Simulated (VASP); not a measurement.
Runs of VASP 6.6.1 on Lu. The structure is that of space group P6_3/mmc (No. 194), or close to it. The cells are those of the table. 

| task | cell | cutoff (eV) | gap on the mesh (eV) | pressure (GPa) |
| --- | --- | --- | --- | --- |
| relaxation of cell and atoms | relaxed to 30 GPa from a = 3.470, b = 3.470, c = 5.667 Å, angles 90.0, 90.0, 120.0°, 2 atoms | 600 | none | 29.9 |
| single point | a = 3.075, b = 3.075, c = 4.929 Å, angles 90.0, 90.0, 120.0°, 2 atoms | 520 | none | 30.7 |
| single point | a = 3.231, b = 3.231, c = 5.128 Å, angles 90.0, 90.0, 120.0°, 2 atoms | 520 | none | (a) |
| relaxation of cell and atoms | relaxed from a = 3.470, b = 3.470, c = 5.667 Å, angles 90.0, 90.0, 120.0°, 2 atoms | 600 | none | 0.0 |
| relaxation of cell and atoms | relaxed to 15 GPa from a = 3.470, b = 3.470, c = 5.667 Å, angles 90.0, 90.0, 120.0°, 2 atoms | 600 | none | 15.0 |

Alike in all rows: level PBE; potentials or basis VASP PAW PBE potentials, release 64 (Lu); no spin polarisation; k mesh 8 × 8 × 5; smearing methfessel-paxton 0.1 eV.

Task: Estimate the missing entries.

Result: (a) 15.2.

Caveats: spin-orbit coupling is left out, which moves the levels of the heavy elements; the cell is relaxed towards a set pressure, so the run minimises the enthalpy, not the energy (at least some runs); the cell stands under pressure (at least some runs).

A k mesh can miss the band edges, and the runs leave out spin-orbit coupling on Lu.

A gap of «none» marks levels without a gap at the run's occupations.

Wall-clock times with 2 atoms in the input: PBE single point (2 runs), 22 to 48 s each on one MPI rank of Intel Xeon 8481C; PBE cell relaxation (3 runs), 2.3 to 7.3 min each on one MPI rank of Intel Xeon 6975P-C (Granite Rapids). Launch command: `mpirun -np 1 vasp_std > vasp.out`. The times give a sense of scale, and aren't a controlled comparison. The hosts were shared with other jobs.
